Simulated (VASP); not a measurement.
Here is a VASP 6.6.1 calculation.

Contents of INCAR:

```
SYSTEM = BiS
ALGO = Normal ; EDIFF = 1E-6
ENCUT = 520 ; GGA = PS
ISIF = 2 ; ISMEAR = 0
LASPH = .TRUE. ; LCHARG = .FALSE.
LREAL = .FALSE. ; LWAVE = .FALSE.
NBANDS = 29 ; NELM = 100
PREC = Accurate ; SIGMA = 0.1
```

The input KPOINTS:

```
k-points
0
G
  10 10 4
  0 0 0
```

Contents of POSCAR:

```
BiS
1.0
    2.9404931424     -2.6612893679     -0.1708264800
    2.9404931424      2.6612893679     -0.1708264800
   -2.3681926136      0.0000000000     10.3402615605
Bi S
2 2
Direct
    0.1804159981      0.1804159981      0.3606915591
    0.8195840019      0.8195840019      0.6393084409
    0.7348121927      0.7348121927      0.3858850278
    0.2651878073      0.2651878073      0.6141149722
```

Potentials or basis: VASP PAW PBE potentials, release 64 (Bi_d, S).

The run is started by

```console
$ cat potpaw_PBE.64/Bi_d/POTCAR potpaw_PBE.64/S/POTCAR > POTCAR
$ mpirun -np 1 vasp_std > vasp.out
```

Q: Estimate the largest force.

A: 1.375 eV/Å.

Q: What does it give for the pressure?

A: 5.5 GPa.

Q: Predict the band gap on the k mesh.

A: Zero (band 21 reaches 4.60 eV, above the bottom of band 22 at 2.87 eV).

Stress tensor (GPa, compression positive):
```
 2.67  0.00 -0.33
 0.00  8.56  0.00
-0.33  0.00  5.22
```

Caveat: the cell differs from its parent crystal (strained); the PAW data sets were made with another functional, which shifts forces and pressure a little; spin-orbit coupling is left out, which moves the levels of the heavy elements.

Time and hardware: the PBEsol single point behind this (4 atoms in its input) took 8.9 min of wall time on one MPI rank of Intel Xeon Platinum 8124M (Skylake/Cascade Lake). The host was shared with other jobs.
